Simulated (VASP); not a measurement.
# MnO2 (P-3m1) in VASP: further runs, part 2 of 2

VASP 6.6.1. The steps go on from the part before.

### 6 Single point, LDA (8.24 Å³/atom)

This run uses another cell than the first one, of 8.24 Å³/atom.

The input, INCAR:

```
SYSTEM = MnO2
PREC     = Accurate       ! precision mode
ENCUT    = 700            ! plane-wave cutoff, eV
EDIFF    = 1E-6           ! SCF threshold, eV
ISMEAR   = -1             ! smearing method
SIGMA    = 0.03           ! smearing width, eV
LREAL    = .False.        ! projectors in reciprocal space
LASPH    = .True.         ! aspherical terms in the spheres
NELM     = 120            ! most SCF steps
ALGO     = Normal         ! electronic algorithm
ISIF     = 2              ! what is computed and relaxed
LWAVE    = .False.        ! write WAVECAR
LCHARG   = .True.         ! write CHGCAR
LELF     = .True.         ! ELF
LVHAR    = .True.       
NBANDS   = 20             ! bands
GGA_COMPAT= .False.
```

The input, KPOINTS:

```
regular mesh
0
Gamma
  11 11 6
  0 0 0
```

The input, POSCAR:

```
MnO2
1.0
    2.6068576215      0.0000000000      0.0000000000
   -1.3034288108      2.2576049243      0.0000000000
    0.0000000000      0.0000000000      4.1991243640
Mn O
1 2
Direct
    0.0000000000      0.0000000000      0.5000000000
    0.6666666667      0.3333333333      0.2937074300
    0.3333333333      0.6666666667      0.7062925700
```

Potentials or basis: VASP PAW LDA potentials, release 64 (Mn_sv, O).

Run with:

```console
$ cat potpaw_LDA.64/Mn_sv/POTCAR potpaw_LDA.64/O/POTCAR > POTCAR
$ mpirun -np 1 vasp_std > vasp.out
```

OUTCAR:

```text
SYSTEM = MnO2
   PREC = Accurate
   ENCUT = 700
   EDIFF = 1E-6
   ISMEAR = -1
   LREAL = .False.
   LASPH = .True.
   NELM = 120
   ISIF = 2

 ion  position               nearest neighbor table
   1  0.000  0.000  0.500-   2 1.74   3 1.74   2 1.74   3 1.74   2 1.74   3 1.74
   2  0.667  0.333  0.294-   1 1.74   1 1.74   1 1.74
   3  0.333  0.667  0.706-   1 1.74   1 1.74   1 1.74

  LATTYP: Found a hexagonal cell.
 ALAT       =     2.6068576215
 C/A-ratio  =     1.6107992739

  Lattice vectors:

 A1 = (   2.6068576215,   0.0000000000,   0.0000000000)
 A2 = (  -1.3034288108,   2.2576049243,   0.0000000000)
 A3 = (   0.0000000000,   0.0000000000,   4.1991243640)

Analysis of symmetry for initial positions (statically):
=====================================================================
 Subroutine PRICEL returns:
 Original cell was already a primitive cell.

 Routine SETGRP: Setting up the symmetry group for a
 hexagonal supercell.

 Subroutine GETGRP returns: Found 12 space group operations
 (whereof 12 operations were pure point group operations)
 out of a pool of 24 trial point group operations.

The static configuration has the point symmetry D_3d.

Analysis of symmetry for dynamics (positions and initial velocities):
=====================================================================
 Subroutine PRICEL returns:
 Original cell was already a primitive cell.

 Routine SETGRP: Setting up the symmetry group for a
 hexagonal supercell.

 Subroutine GETGRP returns: Found 12 space group operations
 (whereof 12 operations were pure point group operations)
 out of a pool of 24 trial point group operations.

The dynamic configuration has the point symmetry D_3d.

 Subroutine INISYM returns: Found 12 space group operations
 (whereof 12 operations are pure point group operations),
[... 111 lines left out ...]
   EMIN   =  10.00;   EMAX   =-10.00  energy-range for DOS
   EFERMI =   0.00;   METHOD = LEGACY
   ISMEAR =    -1;   SIGMA  =   0.03  broadening in eV -4-tet -1-fermi 0-gaus
   EFERMI_NEDOS =   21; number of points for ismear=-14 and -15
   IALGO  =     38    algorithm
   IMIX   =      4    mixing-type and parameters
     AMIX     =   0.40;   BMIX     =  1.00
     AMIX_MAG =   1.60;   BMIX_MAG =  1.00
  volume/ion in A,a.u.               =       8.24        55.59
  Fermi-wavevector in a.u.,A,eV,Ry     =   1.686118  3.186302 38.681302  2.842996
  Thomas-Fermi vector in A             =   2.768841
   LORBIT       =      0    0 simple, 1 ext, 2 COOP (PROOUT), +10 PAW based schemes
   GGA     = CA    functional components
   LHFCALC =     F    Hartree Fock is set to
   AEXX    =    0.0000 exact exchange contribution
   IVDW    =     0    specifies the selected vdW correction
   LEPSILON=     F    determine dielectric tensor
   LRPA    =     F    only Hartree local field effects (RPA)
 non-spin polarized calculation
  energy-cutoff  :      700.00
  volume of cell :       24.71
 maximum number of plane-waves:      1087
 NGX is ok and might be reduce to    24
   NGX = 11   NGY = 11   NGZ = 19

 number of electron      27.0000003 magnetization

 Free energy of the ion-electron system (eV)
  ---------------------------------------------------
  ext. energy  EPLUGINS =         0.00000000
  ---------------------------------------------------
  free energy    TOTEN  =       -24.67288358 eV

  energy without entropy =      -24.66109382  energy(sigma->0) =      -24.66698870

 E-fermi :   8.1782     XC(G=0): -13.0257

 val. band max:        8.1756691076   @ k =   0.2727   0.1818   0.1667
 cond. band min:       8.1795436733   @ k =  -0.1818  -0.4545   0.1667
 fundamental gap:      0.0038745657
 Fermi energy:         8.1782014823

 k-point     1 :       0.0000    0.0000    0.0000
  band No.  band energies     occupation
      1     -71.3446      2.00000
      2     -40.5822      2.00000
      3     -40.5822      2.00000
      4     -40.4381      2.00000
      5     -14.0212      2.00000
      6     -10.3076      2.00000
[... 541 lines left out ...]
     19      23.1700      0.00000
     20      24.4078      0.00000

 [... further k-points ...]

------------------------ aborting loop because EDIFF is reached ----------------------------------------

  FORCE on cell =-STRESS in cart. coord.  units (eV):
  Direction    XX          YY          ZZ          XY          YZ          ZX
  --------------------------------------------------------------------------------------
  -------------------------------------------------------------------------------------
  Total       12.3297665     12.3297665      8.4387211     -0.0000000      0.0000000     -0.0000000
  in kB      799.3582122    799.3582122    547.0956047     -0.0000000      0.0000000     -0.0000000
  external PRESSURE =     715.2706764 kB  Pullay stress =       0.0000000 kB

 VOLUME and BASIS-vectors are now :
 -----------------------------------------------------------------------------
  energy-cutoff  :      700.00
  volume of cell :       24.71
      direct lattice vectors                 reciprocal lattice vectors
     2.606857622  0.000000000  0.000000000     0.383603612  0.221473649  0.000000000
    -1.303428811  2.257604924  0.000000000     0.000000000  0.442947297  0.000000000
     0.000000000  0.000000000  4.199124364     0.000000000  0.000000000  0.238144888

 POSITION                                       TOTAL-FORCE (eV/Angst)
 -----------------------------------------------------------------------------------
      0.00000      0.00000      2.09956        -0.000000      0.000000      0.000000
      1.30343      0.75253      1.23331        -0.000000      0.000000     -4.852943
     -0.00000      1.50507      2.96581         0.000000      0.000000      4.852943
 -----------------------------------------------------------------------------------
    total drift:                               -0.000000      0.000000      0.000000

  FREE ENERGIE OF THE ION-ELECTRON SYSTEM (eV)
  ---------------------------------------------------
  free  energy   TOTEN  =       -24.6728835802 eV

  energy  without entropy=      -24.6610938245  energy(sigma->0) =      -24.66698870
```

OSZICAR:

```text
N       E                     dE             d eps       ncg     rms          rms(c)
DAV:   1     0.495422377651E+03    0.49542E+03   -0.18866E+04  3424   0.360E+03
DAV:   2     0.105940755480E+02   -0.48483E+03   -0.46589E+03  3468   0.724E+02
DAV:   3    -0.273350028422E+02   -0.37929E+02   -0.36847E+02  3956   0.220E+02
DAV:   4    -0.315315736947E+02   -0.41966E+01   -0.41735E+01  6532   0.497E+01
DAV:   5    -0.315919812454E+02   -0.60408E-01   -0.60386E-01  3932   0.640E+00    0.407E+01
DAV:   6    -0.313948727324E+02    0.19711E+00   -0.10498E+02  5388   0.158E+02    0.420E+01
DAV:   7    -0.252429162604E+02    0.61520E+01   -0.83491E+01  4948   0.143E+02    0.126E+01
DAV:   8    -0.246895379600E+02    0.55338E+00   -0.37563E+00  5376   0.334E+01    0.223E+00
DAV:   9    -0.246746030602E+02    0.14935E-01   -0.15083E-01  5120   0.490E+00    0.134E+00
DAV:  10    -0.246737580221E+02    0.84504E-03   -0.16986E-02  4780   0.124E+00    0.353E-01
DAV:  11    -0.246729349410E+02    0.82308E-03   -0.72401E-03  5320   0.163E+00    0.207E-01
DAV:  12    -0.246729110095E+02    0.23932E-04   -0.75093E-04  5292   0.541E-01    0.626E-02
DAV:  13    -0.246728837407E+02    0.27269E-04   -0.10721E-04  5440   0.158E-01    0.207E-02
DAV:  14    -0.246728835802E+02    0.16050E-06   -0.43273E-06  4136   0.436E-02
   1 F= -.24672884E+02 E0= -.24666989E+02  d E =-.117898E-01
```

stdout:

```text
POSCAR found type information on POSCAR MnO
 POSCAR found :  2 types and       3 ions
 scaLAPACK will be used
 LDA part: xc-table for (Slater(with rela. corr.)+CA(PZ))
 , standard interpolation
 POSCAR, INCAR and KPOINTS ok, starting setup
 FFT: planning ... GRIDC
 FFT: planning ... GRID_SOFT
 FFT: planning ... GRID
 WAVECAR not read
 entering main loop
```

Run time: 24 s. Hardware: 1 thread of Intel Xeon 6975P-C (Granite Rapids), shared host; peak memory 0.18 GiB.

Results:

```
Free energy            : -24.6729 eV
Pressure               : 71.5 GPa
Largest force          : 4.853 eV/Å
Band gap on the k mesh : zero (an odd number of electrons rules out a gap without spin polarisation)
```

Forces on the atoms (eV/Å):
```
Mn   0.000  0.000  0.000
O    0.000  0.000 -4.853
O    0.000  0.000  4.853
```

Stress tensor (GPa, compression positive):
```
79.94  0.00  0.00
 0.00 79.94  0.00
 0.00  0.00 54.71
```

Levels at points of the mesh, in eV from the Fermi level:
```
           k point  band 11  band 12  band 13  band 14  band 15  band 16  band 17  band 18
(0.00, 0.00, 0.00)    -2.44    -2.44    -1.37    -1.37     1.21     4.59     4.59     8.66
(0.00, 0.00, 0.50)    -2.51    -2.51    -1.39    -1.39     1.66     4.68     4.68    10.41
```

Caveat: the stress differs along the axes, from 55 to 80 GPa; an odd number of electrons without spin polarisation forces a metal; a magnetic or distorted state may lie lower; the run has no spin polarisation; semilocal functionals often make such compounds metallic where correlation or magnetic order opens a gap, which also shifts bond lengths. Spin polarisation is off, so any magnetic state and its effect on volume and gap are missing.

### 7 The runs side by side

| cell | gap on the mesh (eV) | pressure (GPa) | largest force (eV/Å) |
| --- | --- | --- | --- |
| a = 2.737, b = 2.737, c = 4.409 Å, angles 90.0, 90.0, 120.0°, 3 atoms | none | 10.9 | 1.23 |
| a = 2.536, b = 2.536, c = 4.086 Å, angles 90.0, 90.0, 120.0°, 3 atoms | none | 123.1 | 7.57 |
| a = 2.913, b = 2.913, c = 4.692 Å, angles 90.0, 90.0, 120.0°, 3 atoms | none | -26.7 | 1.63 |
| a = 2.674, b = 2.674, c = 4.307 Å, angles 90.0, 90.0, 120.0°, 3 atoms | none | 35.7 | 2.80 |
| a = 2.607, b = 2.607, c = 4.199 Å, angles 90.0, 90.0, 120.0°, 3 atoms | none | 71.5 | 4.85 |

Alike in all rows: task single point; level LDA; potentials or basis VASP PAW LDA potentials, release 64 (Mn_sv, O); no spin polarisation; k mesh 11 × 11 × 6; cutoff (eV) 700; smearing fermi-dirac 0.03 eV.

Caveats: an odd number of electrons without spin polarisation forces a metal; a magnetic or distorted state may lie lower; the run has no spin polarisation; semilocal functionals often make such compounds metallic where correlation or magnetic order opens a gap, which also shifts bond lengths; the cell stands under pressure (at least some runs); the stress differs along the axes, from 92 to 139 GPa (at least some runs); the stress differs along the axes, from -32 to -17 GPa (at least some runs).

Absolute energies hang on the potentials; compare differences alone.
